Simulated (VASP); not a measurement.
# Hf2Se3S3 in VASP: single point with PBE+D3(BJ)

Aim: the single point of Hf2Se3S3 with PBE+D3(BJ).

All numbers are computed with VASP 6.6.1; they aren't measurements. Logs are shortened: lines on timing, memory, paths and dates and some standing lists are left out, and cuts for length are marked.

**1. The cell of the first run**

The cell holds a disordered packing, 16 atoms: a = 6.561 Å, b = 7.910 Å, c = 7.204 Å, α = 93.07°, β = 84.66°, γ = 89.96°.

**2. Single point, PBE+D3(BJ)**

The input, INCAR:

```
SYSTEM = Hf2Se3S3
  PREC = Accurate
  ENCUT = 520
  EDIFF = 1E-6
  ISMEAR = 0
  SIGMA = 0.1
  LREAL = Auto
  LASPH = .TRUE.
  NELM = 60
  ALGO = Normal
  ISIF = 2
  LWAVE = .FALSE.
  LCHARG = .TRUE.
  GGA = PE
  IVDW = 12
  LELF = .TRUE.
  LVHAR = .TRUE.
  NBANDS = 70
```

The input, KPOINTS:

```
regular mesh
0
G
  3 4 4
  0 0 0
```

The input, POSCAR:

```
Hf2Se3S3
1.0
    6.5531490000      0.0042140000      0.3197440000
    0.0100580000      7.9069670000     -0.2034090000
    0.3203800000     -0.2018200000      7.1937470000
Hf Se S
4 6 6
Direct
    0.9992126610      0.6826998301      0.0749417375
    0.5679466383      0.6668006756      0.5366892160
    0.5002893757      0.8823101589      0.9707339369
    0.8742232891      0.1947967501      0.1965224656
    0.5892440140      0.2016113673      0.9837139211
    0.1349781703      0.3647231937      0.9811767057
    0.6908420583      0.8866607437      0.2729211500
    0.8117806216      0.8951660807      0.6969597359
    0.3666239492      0.3743658312      0.3956551082
    0.8039981337      0.1866986177      0.5735594346
    0.3118586677      0.6313265597      0.2851176556
    0.2606489817      0.7351186992      0.7638461052
    0.7142115885      0.6065897765      0.8601445830
    0.1054056700      0.3140484391      0.6505956488
    0.8355295790      0.4986891633      0.3274161666
    0.1595097315      0.9681407514      0.1523721141
```

Potentials or basis: VASP PAW PBE potentials, release 64 (Hf_pv, Se, S).

Command:

```sh
cat potpaw_PBE.64/Hf_pv/POTCAR potpaw_PBE.64/Se/POTCAR potpaw_PBE.64/S/POTCAR > POTCAR
mpirun -np 1 vasp_std > vasp.out
```

OUTCAR:

```text
SYSTEM = Hf2Se3S3
   PREC = Accurate
   ENCUT = 520
   EDIFF = 1E-6
   ISMEAR = 0
   LREAL = Auto
   LASPH = .TRUE.
   NELM = 60
   ISIF = 2
   GGA = PE
   IVDW = 12
 IVDW          = 12

 ion  position               nearest neighbor table
   1  0.999  0.683  0.075-  16 2.55  15 2.55  13 2.59   6 2.70  11 2.70  12 2.74   7 2.82   3 3.68
                             3 3.79
   2  0.568  0.667  0.537-  12 2.51  15 2.53  11 2.59  13 2.67   8 2.70   7 2.71   9 2.85   3 3.47

   3  0.500  0.882  0.971-  12 2.51  16 2.56   5 2.59   7 2.61  13 2.64   8 2.71  11 3.25   2 3.47
                             1 3.68   1 3.79
   4  0.874  0.195  0.197-   5 2.53  15 2.54  16 2.58   6 2.62  10 2.72   7 2.78
   5  0.589  0.202  0.984-   4 2.53   3 2.59
   6  0.135  0.365  0.981-  14 2.42   4 2.62   1 2.70
   7  0.691  0.887  0.273-   3 2.61   2 2.71   4 2.78   1 2.82
   8  0.812  0.895  0.697-  10 2.52  13 2.67   2 2.70   3 2.71
   9  0.367  0.374  0.396-  11 2.26  14 2.46   2 2.85
  10  0.804  0.187  0.574-  14 2.32   8 2.52   4 2.72
  11  0.312  0.631  0.285-   9 2.26   2 2.59   1 2.70   3 3.25
  12  0.261  0.735  0.764-   3 2.51   2 2.51   1 2.74
  13  0.714  0.607  0.860-   1 2.59   3 2.64   2 2.67   8 2.67
  14  0.105  0.314  0.651-  10 2.32   6 2.42   9 2.46
  15  0.836  0.499  0.327-   2 2.53   4 2.54   1 2.55
  16  0.160  0.968  0.152-   1 2.55   3 2.56   4 2.58

  LATTYP: Found a triclinic cell.
 ALAT       =     9.2812594329
 B/A-ratio  =     0.7069025821
 C/A-ratio  =     0.8522107799
 COS(alpha) =     0.0006588906
 COS(beta)  =     0.0420921849
 COS(gamma) =     0.6346653158

  Lattice vectors:

 A1 = (  -6.2327690000,  -0.2060340000,   6.8740030000)
 A2 = (  -6.5531490000,  -0.0042140000,  -0.3197440000)
 A3 = (  -0.0100580000,  -7.9069670000,   0.2034090000)

Analysis of symmetry for initial positions (statically):
=====================================================================
 Subroutine PRICEL returns:
 Original cell was already a primitive cell.

 Routine SETGRP: Setting up the symmetry group for a
 triclinic supercell.

 Subroutine GETGRP returns: Found  1 space group operations
 (whereof  1 operations were pure point group operations)
 out of a pool of  2 trial point group operations.

The static configuration has the point symmetry C_1 .

Analysis of symmetry for dynamics (positions and initial velocities):
=====================================================================
 Subroutine PRICEL returns:
 Original cell was already a primitive cell.

 Routine SETGRP: Setting up the symmetry group for a
 triclinic supercell.

 Subroutine GETGRP returns: Found  1 space group operations
 (whereof  1 operations were pure point group operations)
 out of a pool of  2 trial point group operations.

The dynamic configuration has the point symmetry C_1 .

 Subroutine INISYM returns: Found  1 space group operations
 (whereof  1 operations are pure point group operations),
 and found     1 'primitive' translations

----------------------------------------------------------------------------------------

                                     Primitive cell

  volume of cell :     371.6676

  direct lattice vectors                    reciprocal lattice vectors
     6.553149000  0.004214000  0.319744000     0.152931459 -0.000370016 -0.006821321
     0.010058000  7.906967000 -0.203409000    -0.000255188  0.126562704  0.003562072
     0.320380000 -0.201820000  7.193747000    -0.006804635  0.003595109  0.139413526

  length of vectors
     6.560946258  7.909589340  7.203705335     0.153083959  0.126613078  0.139625782

  position of ions in fractional coordinates (direct lattice)
     0.999212661  0.682699830  0.074941737
     0.567946638  0.666800676  0.536689216
     0.500289376  0.882310159  0.970733937
     0.874223289  0.194796750  0.196522466
     0.589244014  0.201611367  0.983713921
     0.134978170  0.364723194  0.981176706
[... 8 lines left out ...]
     0.835529579  0.498689163  0.327416167
     0.159509732  0.968140751  0.152372114

  ion indices of the primitive-cell ions
   primitive index   ion index
                 1           1
                 2           2
                 3           3
                 4           4
                 5           5
                 6           6
[... 8 lines left out ...]
                15          15
                16          16

----------------------------------------------------------------------------------------

 KPOINTS: regular mesh

Automatic generation of k-mesh.
 Grid dimensions read from file:
 generate k-points for:    3    4    4

 Generating k-lattice:

  Cartesian coordinates                     Fractional coordinates (reciprocal lattice)
     0.050977153 -0.000123339 -0.002273774     0.333333333  0.000000000  0.000000000
    -0.000063797  0.031640676  0.000890518    -0.000000000  0.250000000  0.000000000
    -0.001701159  0.000898777  0.034853381     0.000000000  0.000000000  0.250000000

  Length of vectors
     0.051027986  0.031653270  0.034906446

  Shift w.r.t. Gamma in fractional coordinates (k-lattice)
     0.000000000  0.000000000  0.000000000

 Subroutine IBZKPT returns following result:
 ===========================================

 Found     26 irreducible k-points:

 Following reciprocal coordinates:
            Coordinates               Weight
  0.000000  0.000000  0.000000      1.000000
  0.333333  0.000000  0.000000      2.000000
 -0.000000  0.250000  0.000000      2.000000
  0.333333  0.250000  0.000000      2.000000
 -0.333333  0.250000  0.000000      2.000000
 -0.000000  0.500000  0.000000      1.000000
[... 16 lines left out ...]
  0.333333  0.250000  0.500000      2.000000
 -0.333333  0.250000  0.500000      2.000000
 [... further k-points ...]
   k-points           NKPTS =     26   k-points in BZ     NKDIM =     26   number of bands    NBANDS=     70
   number of dos      NEDOS =    301   number of ions     NIONS =     16
   total plane-waves  NPLWV = 162000
   dimension x,y,z NGX =    50 NGY =   60 NGZ =   54
   dimension x,y,z NGXF=   100 NGYF=  120 NGZF=  108
   ions per type =               4   6   6
   NGX,Y,Z   is equivalent  to a cutoff of  12.67, 12.61, 12.46 a.u.
   NGXF,Y,Z  is equivalent  to a cutoff of  25.34, 25.22, 24.92 a.u.
 SYSTEM =  Hf2Se3S3
   PREC   = accura    normal or accurate (medium, high low for compatibility)
   ISTART =      0    job   : 0-new  1-cont  2-samecut
   ICHARG =      2    charge: 1-file 2-atom 10-const
   ISPIN  =      1    spin polarized calculation?
   LNONCOLLINEAR =      F non collinear calculations
   LSORBIT =      F    spin-orbit coupling
   LASPH  =      T    aspherical Exc in radial PAW
   ENCUT  =  520.0 eV  38.22 Ry    6.18 a.u.  12.20 14.71 13.39*2*pi/ulx,y,z
   NELM   =     60;   NELMIN=  2; NELMDL= -5     # of ELM steps
   EDIFF  = 0.1E-05   stopping-criterion for ELM
   LREAL  =      T    real-space projection
   EDIFFG = 0.1E-04   stopping-criterion for IOM
   NSW    =      0    number of steps for IOM
   IBRION =     -1    ionic relax: 0-MD 1-quasi-New 2-CG
   NFREE  =      0    steps in history (QN), initial steepest desc. (CG)
   ISIF   =      2    stress and relaxation
   ISYM   =      2    0-nonsym 1-usesym 2-fastsym
   POTIM  = 0.5000    time-step for ionic-motion
   TEBEG  =    0.0;   TEEND  =   0.0 temperature during run
   PSTRESS=    0.0 pullay stress
   NELECT =     112.0000    total number of electrons
   NUPDOWN=      -1.0000    fix difference up-down
   EMIN   =  10.00;   EMAX   =-10.00  energy-range for DOS
   EFERMI =   0.00;   METHOD = LEGACY
   ISMEAR =     0;   SIGMA  =   0.10  broadening in eV -4-tet -1-fermi 0-gaus
   EFERMI_NEDOS =   21; number of points for ismear=-14 and -15
   IALGO  =     38    algorithm
   IMIX   =      4    mixing-type and parameters
     AMIX     =   0.40;   BMIX     =  1.00
     AMIX_MAG =   1.60;   BMIX_MAG =  1.00
  volume/ion in A,a.u.               =      23.23       156.76
  Fermi-wavevector in a.u.,A,eV,Ry     =   1.097563  2.074092 16.390170  1.204644
  Thomas-Fermi vector in A             =   2.233925
   LORBIT       =      0    0 simple, 1 ext, 2 COOP (PROOUT), +10 PAW based schemes
   GGA     = PE    functional components
   LHFCALC =     F    Hartree Fock is set to
   AEXX    =    0.0000 exact exchange contribution
   IVDW    =    12    specifies the selected vdW correction
   LEPSILON=     F    determine dielectric tensor
   LRPA    =     F    only Hartree local field effects (RPA)
 non-spin polarized calculation
 Gauss-broadening in eV      SIGMA  =   0.10
  energy-cutoff  :      520.00
  volume of cell :      371.67
 maximum number of plane-waves:     10041
 NGX is ok and might be reduce to    50
   NGX = 25   NGY = 29   NGZ = 27

 number of electron     111.9999996 magnetization

 Free energy of the ion-electron system (eV)
  ---------------------------------------------------
  ext. energy  EPLUGINS =         0.00000000
  ---------------------------------------------------
  free energy    TOTEN  =       -98.93601727 eV

  energy without entropy =      -98.93597534  energy(sigma->0) =      -98.93599631

 E-fermi :   4.2330     XC(G=0):  -9.5595

 val. band max:        4.0271928569   @ k =  -0.0000   0.5000   0.0000
 cond. band min:       4.4347554877   @ k =   0.0000   0.0000   0.0000
 fundamental gap:      0.4075626309
 Fermi energy:         4.2329659773

 k-point     1 :       0.0000    0.0000    0.0000
  band No.  band energies     occupation
      1     -27.7412      2.00000
      2     -27.7377      2.00000
      3     -27.6969      2.00000
      4     -27.6698      2.00000
      5     -27.6521      2.00000
      6     -27.5672      2.00000
[... 60 lines left out ...]
     67       6.5525      0.00000
     68       6.6493      0.00000

 k-point     2 :       0.3333    0.0000    0.0000
  band No.  band energies     occupation
      1     -27.7413      2.00000
      2     -27.7371      2.00000
      3     -27.6963      2.00000
      4     -27.6682      2.00000
      5     -27.6537      2.00000
      6     -27.5677      2.00000
[... 1551 lines left out ...]
     67       6.6825      0.00000
     68       6.7891      0.00000

 k-point    24 :      -0.3333    0.2500    0.5000
  band No.  band energies     occupation
      1     -27.7425      2.00000
      2     -27.7361      2.00000
      3     -27.6959      2.00000
      4     -27.6687      2.00000
      5     -27.6527      2.00000
      6     -27.5670      2.00000
[... 60 lines left out ...]
     67       6.6882      0.00000
     68       6.9011      0.00000

 [... further k-points ...]

 [bands above 68 left out]

------------------------ aborting loop because EDIFF is reached ----------------------------------------

 Edisp (eV)   -5.48833

 E8    (eV) :    -2.3615

  FORCE on cell =-STRESS in cart. coord.  units (eV):
  Direction    XX          YY          ZZ          XY          YZ          ZX
  --------------------------------------------------------------------------------------
  -------------------------------------------------------------------------------------
  Total      -0.12112    -0.98798    -0.66094    -0.27670     0.02370     0.13629
  in kB      -0.52211    -4.25895    -2.84917    -1.19278     0.10218     0.58753
  external pressure =       -2.54 kB  Pullay stress =        0.00 kB

 VOLUME and BASIS-vectors are now :
 -----------------------------------------------------------------------------
  energy-cutoff  :      520.00
  volume of cell :      371.67
      direct lattice vectors                 reciprocal lattice vectors
     6.553149000  0.004214000  0.319744000     0.152931459 -0.000370016 -0.006821321
     0.010058000  7.906967000 -0.203409000    -0.000255188  0.126562704  0.003562072
     0.320380000 -0.201820000  7.193747000    -0.006804635  0.003595109  0.139413526

 POSITION                                       TOTAL-FORCE (eV/Angst)
 -----------------------------------------------------------------------------------
      6.57887      5.38717      0.71974        -0.038069     -0.028469     -0.009616
      3.90049      5.16645      3.90677         0.027952      0.006175     -0.057740
      3.59835      6.78259      6.96371         0.045160     -0.046310     -0.060505
      5.79384      1.50427      1.65364         0.000547     -0.025663     -0.026918
      4.17859      1.39808      7.22399        -0.081581      0.050876      0.152111
      1.20255      2.68640      7.02731         0.066019      0.017398      0.016009
[... 8 lines left out ...]
      5.58526      3.88056      2.52107        -0.030923     -0.005406     -0.026398
      1.10385      7.62498      0.95020        -0.014930     -0.062878     -0.039733
 -----------------------------------------------------------------------------------
    total drift:                                0.002799     -0.001424     -0.006093

  FREE ENERGIE OF THE ION-ELECTRON SYSTEM (eV)
  ---------------------------------------------------
  free  energy   TOTEN  =      -104.4243473756 eV

  energy  without entropy=     -104.4243054416  energy(sigma->0) =     -104.42432641
```

Wall time 33 min (1 thread of Intel Xeon 8259CL, shared host); peak memory 0.67 GiB.

What came out:

- Free energy: -104.4243 eV
- Pressure: -0.3 GPa
- Largest force: 0.180 eV/Å
- Band gap on the k mesh: 0.41 eV (least direct gap 0.49 eV)
- Dispersion energy per atom: -0.343 eV

Forces on the atoms (eV/Å):
```
Hf  -0.038 -0.028 -0.010
Hf   0.028  0.006 -0.058
Hf   0.045 -0.046 -0.061
Hf   0.001 -0.026 -0.027
Se  -0.082  0.051  0.152
Se   0.066  0.017  0.016
Se  -0.035 -0.067  0.004
Se   0.004 -0.052  0.002
Se   0.009  0.019 -0.004
Se  -0.028  0.006 -0.103
S    0.030  0.071  0.041
S    0.025  0.046  0.026
S    0.002  0.062  0.055
S    0.019  0.010  0.031
S   -0.031 -0.005 -0.026
S   -0.015 -0.063 -0.040
```

Stress tensor (GPa, compression positive):
```
-0.05 -0.12  0.06
-0.12 -0.43  0.01
 0.06  0.01 -0.28
```

Caveat: the atoms stand as in a frame of molecular dynamics; spin-orbit coupling is left out, which moves the levels of the heavy elements.
